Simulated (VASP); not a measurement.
# ScBe3 (I4/mmm) in VASP: single point with PBE

Aim: the single point of ScBe3 with PBE.

Everything below comes from runs of VASP 6.6.1. Logs are shortened: lines on timing, memory, paths and dates and some standing lists are left out, and cuts for length are marked.

### 1 The cell of the first run

The structure is tetragonal, space group I4/mmm (No. 139). Conventional cell: a = 3.356 Å, b = 3.356 Å, c = 7.498 Å, α = 90.00°, β = 90.00°, γ = 90.00°. Within 3.1 Å of Sc (site symmetry 4/mmm) lie 12 Be at 2.37 to 2.52 Å. Be (site symmetry 4/mmm) has 4 Sc at 2.37 Å and 8 Be at 2.52 Å within 3.1 Å. Within 3.1 Å of Be (site symmetry -4m2) lie 8 Be at 2.37 to 2.52 Å and 4 Sc at 2.52 Å.

### 2 Single point, PBE

Contents of INCAR:

```
SYSTEM = ScBe3
ALGO = Normal
EDIFF = 1E-6
ENCUT = 600
GGA = PE
GGA_COMPAT = .FALSE.
ISIF = 2
ISMEAR = 0
LASPH = .TRUE.
LCHARG = .TRUE.
LELF = .TRUE.
LREAL = .FALSE.
LVHAR = .TRUE.
LWAVE = .FALSE.
NBANDS = 16
NELM = 120
PREC = Accurate
SIGMA = 0.1
```

Contents of KPOINTS:

```
k-points
0
G
  8 8 8
  0 0 0
```

Contents of POSCAR:

```
ScBe3
1.0
   -1.6782493022      1.6782493022      3.7488166232
    1.6782493022     -1.6782493022      3.7488166232
    1.6782493022      1.6782493022     -3.7488166232
Sc Be
1 3
Direct
    0.0000000000      0.0000000000      0.0000000000
    0.5000000000      0.5000000000      0.0000000000
    0.2500000000      0.7500000000      0.5000000000
    0.7500000000      0.2500000000      0.5000000000
```

Potentials or basis: VASP PAW PBE potentials, release 64 (Sc_sv, Be).

On the command line:

```bash
$ cat potpaw_PBE.64/Sc_sv/POTCAR potpaw_PBE.64/Be/POTCAR > POTCAR
$ mpirun -np 1 vasp_std > vasp.out
```

OUTCAR:

```text
SYSTEM = ScBe3
   EDIFF = 1E-6
   ENCUT = 600
   GGA = PE
   ISIF = 2
   ISMEAR = 0
   LASPH = .TRUE.
   LREAL = .FALSE.
   NELM = 120
   PREC = Accurate

 ion  position               nearest neighbor table
   1  0.000  0.000  0.000-   2 2.37   2 2.37   2 2.37   2 2.37   4 2.52   3 2.52   4 2.52   3 2.52
                             4 2.52   4 2.52   3 2.52   3 2.52
   2  0.500  0.500  0.000-   1 2.37   1 2.37   1 2.37   1 2.37
   3  0.250  0.750  0.500-   4 2.37   4 2.37   4 2.37   4 2.37   1 2.52   1 2.52   1 2.52   1 2.52

   4  0.750  0.250  0.500-   3 2.37   3 2.37   3 2.37   3 2.37   1 2.52   1 2.52   1 2.52   1 2.52

  LATTYP: Found a body centered tetragonal cell.
 ALAT       =     3.3564986044
 C/A-ratio  =     2.2337662338

  Lattice vectors:

 A1 = (  -1.6782493022,   1.6782493022,   3.7488166232)
 A2 = (   1.6782493022,  -1.6782493022,   3.7488166232)
 A3 = (   1.6782493022,   1.6782493022,  -3.7488166232)

Analysis of symmetry for initial positions (statically):
=====================================================================
 Subroutine PRICEL returns:
 Original cell was already a primitive cell.

 Routine SETGRP: Setting up the symmetry group for a
 body centered tetragonal supercell.

 Subroutine GETGRP returns: Found 16 space group operations
 (whereof 16 operations were pure point group operations)
 out of a pool of 16 trial point group operations.

The static configuration has the point symmetry D_4h.

Analysis of symmetry for dynamics (positions and initial velocities):
=====================================================================
 Subroutine PRICEL returns:
 Original cell was already a primitive cell.

 Routine SETGRP: Setting up the symmetry group for a
 body centered tetragonal supercell.

 Subroutine GETGRP returns: Found 16 space group operations
 (whereof 16 operations were pure point group operations)
 out of a pool of 16 trial point group operations.

The dynamic configuration has the point symmetry D_4h.

 Subroutine INISYM returns: Found 16 space group operations
 (whereof 16 operations are pure point group operations),
 and found     1 'primitive' translations

----------------------------------------------------------------------------------------

                                     Primitive cell

  volume of cell :      42.2345

  direct lattice vectors                    reciprocal lattice vectors
    -1.678249302  1.678249302  3.748816623     0.000000000  0.297929515  0.133375422
     1.678249302 -1.678249302  3.748816623     0.297929515  0.000000000  0.133375422
     1.678249302  1.678249302 -3.748816623     0.297929515  0.297929515  0.000000000

  length of vectors
     4.436966026  4.436966026  4.436966026     0.326421505  0.326421505  0.421335960

  position of ions in fractional coordinates (direct lattice)
     0.000000000  0.000000000  0.000000000
     0.500000000  0.500000000  0.000000000
     0.250000000  0.750000000  0.500000000
     0.750000000  0.250000000  0.500000000

  ion indices of the primitive-cell ions
   primitive index   ion index
                 1           1
                 2           2
                 3           3
                 4           4

----------------------------------------------------------------------------------------

 KPOINTS: k-points

Automatic generation of k-mesh.
 Grid dimensions read from file:
 generate k-points for:    8    8    8

 Generating k-lattice:

  Cartesian coordinates                     Fractional coordinates (reciprocal lattice)
     0.000000000  0.037241189  0.016671928     0.125000000 -0.000000000  0.000000000
     0.037241189  0.000000000  0.016671928    -0.000000000  0.125000000  0.000000000
     0.037241189  0.037241189  0.000000000     0.000000000  0.000000000  0.125000000

  Length of vectors
     0.040802688  0.040802688  0.052666995

  Shift w.r.t. Gamma in fractional coordinates (k-lattice)
     0.000000000  0.000000000  0.000000000

 Subroutine IBZKPT returns following result:
 ===========================================

 Found     59 irreducible k-points:

 Following reciprocal coordinates:
            Coordinates               Weight
  0.000000  0.000000  0.000000      1.000000
  0.125000  0.000000  0.000000      8.000000
  0.250000  0.000000  0.000000      8.000000
  0.375000 -0.000000  0.000000      8.000000
  0.500000  0.000000  0.000000      4.000000
  0.125000  0.125000  0.000000      8.000000
[... 16 lines left out ...]
  0.250000  0.125000  0.125000     16.000000
  0.375000  0.125000  0.125000      8.000000
 [... further k-points ...]
   k-points           NKPTS =     59   k-points in BZ     NKDIM =     59   number of bands    NBANDS=     16
   number of dos      NEDOS =    301   number of ions     NIONS =      4
   total plane-waves  NPLWV =  46656
   dimension x,y,z NGX =    36 NGY =   36 NGZ =   36
   dimension x,y,z NGXF=    72 NGYF=   72 NGZF=   72
   ions per type =               1   3
   NGX,Y,Z   is equivalent  to a cutoff of  13.49, 13.49, 13.49 a.u.
   NGXF,Y,Z  is equivalent  to a cutoff of  26.98, 26.98, 26.98 a.u.
 SYSTEM =  ScBe3
   PREC   = accura    normal or accurate (medium, high low for compatibility)
   ISTART =      0    job   : 0-new  1-cont  2-samecut
   ICHARG =      2    charge: 1-file 2-atom 10-const
   ISPIN  =      1    spin polarized calculation?
   LNONCOLLINEAR =      F non collinear calculations
   LSORBIT =      F    spin-orbit coupling
   LASPH  =      T    aspherical Exc in radial PAW
   ENCUT  =  600.0 eV  44.10 Ry    6.64 a.u.   8.86  8.86  8.86*2*pi/ulx,y,z
   NELM   =    120;   NELMIN=  2; NELMDL= -5     # of ELM steps
   EDIFF  = 0.1E-05   stopping-criterion for ELM
   LREAL  =      F    real-space projection
   EDIFFG = 0.1E-04   stopping-criterion for IOM
   NSW    =      0    number of steps for IOM
   IBRION =     -1    ionic relax: 0-MD 1-quasi-New 2-CG
   NFREE  =      0    steps in history (QN), initial steepest desc. (CG)
   ISIF   =      2    stress and relaxation
   ISYM   =      2    0-nonsym 1-usesym 2-fastsym
   POTIM  = 0.5000    time-step for ionic-motion
   TEBEG  =    0.0;   TEEND  =   0.0 temperature during run
   PSTRESS=    0.0 pullay stress
   NELECT =      17.0000    total number of electrons
   NUPDOWN=      -1.0000    fix difference up-down
   EMIN   =  10.00;   EMAX   =-10.00  energy-range for DOS
   EFERMI =   0.00;   METHOD = LEGACY
   ISMEAR =     0;   SIGMA  =   0.10  broadening in eV -4-tet -1-fermi 0-gaus
   EFERMI_NEDOS =   21; number of points for ismear=-14 and -15
   IALGO  =     38    algorithm
   IMIX   =      4    mixing-type and parameters
     AMIX     =   0.40;   BMIX     =  1.00
     AMIX_MAG =   1.60;   BMIX_MAG =  1.00
  volume/ion in A,a.u.               =      10.56        71.25
  Fermi-wavevector in a.u.,A,eV,Ry     =   1.208747  2.284201 19.879056  1.461069
  Thomas-Fermi vector in A             =   2.344345
   LORBIT       =      0    0 simple, 1 ext, 2 COOP (PROOUT), +10 PAW based schemes
   GGA     = PE    functional components
   LHFCALC =     F    Hartree Fock is set to
   AEXX    =    0.0000 exact exchange contribution
   IVDW    =     0    specifies the selected vdW correction
   LEPSILON=     F    determine dielectric tensor
   LRPA    =     F    only Hartree local field effects (RPA)
 non-spin polarized calculation
 Gauss-broadening in eV      SIGMA  =   0.10
  energy-cutoff  :      600.00
  volume of cell :       42.23
 maximum number of plane-waves:      1430
   NGX = 17   NGY = 17   NGZ = 17

 number of electron      16.9999999 magnetization

 Free energy of the ion-electron system (eV)
  ---------------------------------------------------
  ext. energy  EPLUGINS =         0.00000000
  ---------------------------------------------------
  free energy    TOTEN  =       -15.07759139 eV

  energy without entropy =      -15.05775983  energy(sigma->0) =      -15.06767561

 E-fermi :   5.8516     XC(G=0): -10.8498

 val. band max:        5.8505185885   @ k =   0.3750   0.1250   0.1250
 cond. band min:       5.8546275530   @ k =   0.5000   0.1250   0.0000
 fundamental gap:      0.0041089646
 Fermi energy:         5.8516198424

 k-point     1 :       0.0000    0.0000    0.0000
  band No.  band energies     occupation
      1     -42.0592      2.00000
      2     -20.9989      2.00000
      3     -20.6912      2.00000
      4     -20.6912      2.00000
      5      -2.7977      2.00000
      6       4.5582      2.00000
[... 8 lines left out ...]
     15      13.0334      0.00000
     16      13.0335      0.00000

 k-point     2 :       0.1250    0.0000    0.0000
  band No.  band energies     occupation
      1     -42.0565      2.00000
      2     -20.9974      2.00000
      3     -20.7250      2.00000
      4     -20.6877      2.00000
      5      -2.5658      2.00000
      6       3.7486      2.00000
[... 8 lines left out ...]
     15      13.0324      0.00000
     16      13.6251      0.00000

 k-point     3 :       0.2500    0.0000    0.0000
  band No.  band energies     occupation
      1     -42.0501      2.00000
      2     -20.9938      2.00000
      3     -20.8055      2.00000
      4     -20.6791      2.00000
      5      -1.8993      2.00000
      6       2.7333      2.00000
[... 8 lines left out ...]
     15      14.0241      0.00000
     16      14.0486      0.00000

 k-point     4 :       0.3750   -0.0000    0.0000
  band No.  band energies     occupation
      1     -42.0437      2.00000
      2     -20.9905      2.00000
      3     -20.8843      2.00000
      4     -20.6705      2.00000
      5      -0.8848      2.00000
      6       1.6855      2.00000
[... 8 lines left out ...]
     15      13.6573      0.00000
     16      14.1982      0.00000

 k-point     5 :       0.5000    0.0000    0.0000
  band No.  band energies     occupation
      1     -42.0410      2.00000
      2     -20.9896      2.00000
      3     -20.9161      2.00000
      4     -20.6669      2.00000
      5       0.1135      2.00000
      6       0.6898      2.00000
[... 8 lines left out ...]
     15      13.2298      0.00000
     16      13.9898      0.00000

 k-point     6 :       0.1250    0.1250    0.0000
  band No.  band energies     occupation
      1     -42.0538      2.00000
      2     -20.9978      2.00000
      3     -20.7219      2.00000
      4     -20.7218      2.00000
      5      -2.2619      2.00000
      6       3.1981      2.00000
[... 8 lines left out ...]
     15      13.0670      0.00000
     16      14.1635      0.00000
[... 267 lines left out ...]
 k-point    21 :       0.5000    0.5000    0.0000
  band No.  band energies     occupation
      1     -42.0229      2.00000
      2     -20.9632      2.00000
      3     -20.8970      2.00000
      4     -20.8923      2.00000
      5       1.1118      2.00000
      6       2.9848      2.00000
[... 8 lines left out ...]
     15      12.9687      0.00000
     16      13.5967      0.00000

 k-point    22 :       0.1250    0.1250    0.1250
  band No.  band energies     occupation
      1     -42.0411      2.00000
      2     -20.9830      2.00000
      3     -20.7939      2.00000
      4     -20.7931      2.00000
      5      -1.2039      2.00000
      6       2.9249      2.00000
[... 8 lines left out ...]
     15      13.1773      0.00000
     16      13.3323      0.00000

 k-point    23 :       0.2500    0.1250    0.1250
  band No.  band energies     occupation
      1     -42.0347      2.00000
      2     -20.9782      2.00000
      3     -20.8730      2.00000
      4     -20.7854      2.00000
      5      -0.2545      2.00000
      6       2.1114      2.00000
[... 8 lines left out ...]
     15      13.0005      0.00000
     16      14.1888      0.00000

 k-point    24 :       0.3750    0.1250    0.1250
  band No.  band energies     occupation
      1     -42.0320      2.00000
      2     -20.9764      2.00000
      3     -20.9054      2.00000
      4     -20.7820      2.00000
      5       0.8392      2.00000
      6       0.9832      2.00000
[... 8 lines left out ...]
     15      12.8702      0.00000
     16      14.7376      0.00000

 [... further k-points ...]

------------------------ aborting loop because EDIFF is reached ----------------------------------------

  FORCE on cell =-STRESS in cart. coord.  units (eV):
  Direction    XX          YY          ZZ          XY          YZ          ZX
  --------------------------------------------------------------------------------------
  -------------------------------------------------------------------------------------
  Total       10.0781786     10.0781786     -1.2478425      0.0000000     -0.0000000      0.0000000
  in kB      382.3186589    382.3186589    -47.3372713      0.0000000     -0.0000000      0.0000000
  external PRESSURE =     239.1000155 kB  Pullay stress =       0.0000000 kB

 VOLUME and BASIS-vectors are now :
 -----------------------------------------------------------------------------
  energy-cutoff  :      600.00
  volume of cell :       42.23
      direct lattice vectors                 reciprocal lattice vectors
    -1.678249302  1.678249302  3.748816623     0.000000000  0.297929515  0.133375422
     1.678249302 -1.678249302  3.748816623     0.297929515  0.000000000  0.133375422
     1.678249302  1.678249302 -3.748816623     0.297929515  0.297929515  0.000000000

 POSITION                                       TOTAL-FORCE (eV/Angst)
 -----------------------------------------------------------------------------------
      0.00000      0.00000      0.00000        -0.000000     -0.000000     -0.000000
      0.00000      0.00000      3.74882        -0.000000     -0.000000     -0.000000
      1.67825      0.00000      1.87441        -0.000000     -0.000000     -0.000000
      0.00000      1.67825      1.87441         0.000000      0.000000      0.000000
 -----------------------------------------------------------------------------------
    total drift:                               -0.000000      0.000000      0.000000

  FREE ENERGIE OF THE ION-ELECTRON SYSTEM (eV)
  ---------------------------------------------------
  free  energy   TOTEN  =       -15.0775913867 eV

  energy  without entropy=      -15.0577598315  energy(sigma->0) =      -15.06767561
```

It took 56 s on 1 thread of Intel Xeon 8481C, shared host; peak memory 0.23 GiB.

What came out:

```yaml
Free_energy: -15.0776 eV
Pressure: 23.9 GPa
Band_gap_on_the_k_mesh: zero (an odd number of electrons rules out a gap without spin polarisation)
```

Caveat: the stress differs along the axes, from -5 to 38 GPa.
